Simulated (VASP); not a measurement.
Wanted: the native input for a VASP 6.6.1 run.

| Item | Value |
| --- | --- |
| Task | single point |
| Functional | PBE |
| Dispersion | D3(BJ) |
| Potentials or basis | VASP PAW PBE potentials, release 64 (As_d) |
| Cutoff | 400 eV |
| k mesh | 9 × 9 × 1 |
| Occupations | gaussian, width 0.05 eV |
| Spin | no spin polarisation |
| Dipole correction | yes |
| Further INCAR settings | ALGO = Normal; EDIFF = 1e-06; NBANDS = 38; NELMDL = -8 |

The structure of As lies in POSCAR:

```
As
1.0
    3.5716242980      0.0000000000      0.0000000000
   -1.7858121490      3.0931173748      0.0000000000
    0.0000000000      0.0000000000     20.2951239168
As
4
Direct
    0.3333333333      0.6666666667      0.2217281362
    0.6666666667      0.3333333334      0.2904843481
    0.6666666667      0.8333333334      0.4434092574
    1.0000000000      0.5000000000      0.5121634389
```

This cell differs from its parent crystal: layers slid over each other, then relaxed in part.

These files were run (other wordings do the same):

INCAR

```
PREC = Accurate ; ENCUT = 400
EDIFF = 1E-6 ; ISMEAR = 0
SIGMA = 0.05 ; LREAL = False
LASPH = True ; NELM = 120
ALGO = Normal ; ISIF = 2
LWAVE = False ; LCHARG = False
LDIPOL = True ; IDIPOL = 3
DIPOL = 0.5 0.5 0.367 ; GGA = PE
IVDW = 12 ; NBANDS = 38
GGA_COMPAT = False ; NELMDL = -8
```

KPOINTS

```
Automatic mesh
0
Gamma
  9 9 1
```

Potentials or basis: VASP PAW PBE potentials, release 64 (As_d).

Run with:

```console
$ cat potpaw_PBE.64/As_d/POTCAR > POTCAR
$ mpirun -np 1 vasp_std > vasp.out
```

Results of the run:

- Largest force: 0.027 eV/Å
- Band gap on the k mesh: 0.76 eV (least direct gap 1.43 eV)
- Dispersion energy per atom: -0.280 eV

Caveat: the cell differs from its parent crystal (layers slid over each other, then relaxed in part).

Wall time 4.9 min on 1 thread of Intel(R) Xeon(R) Platinum 8375C CPU @ 2.90GHz (Ice Lake) (shared host), peak memory 0.31 GiB.
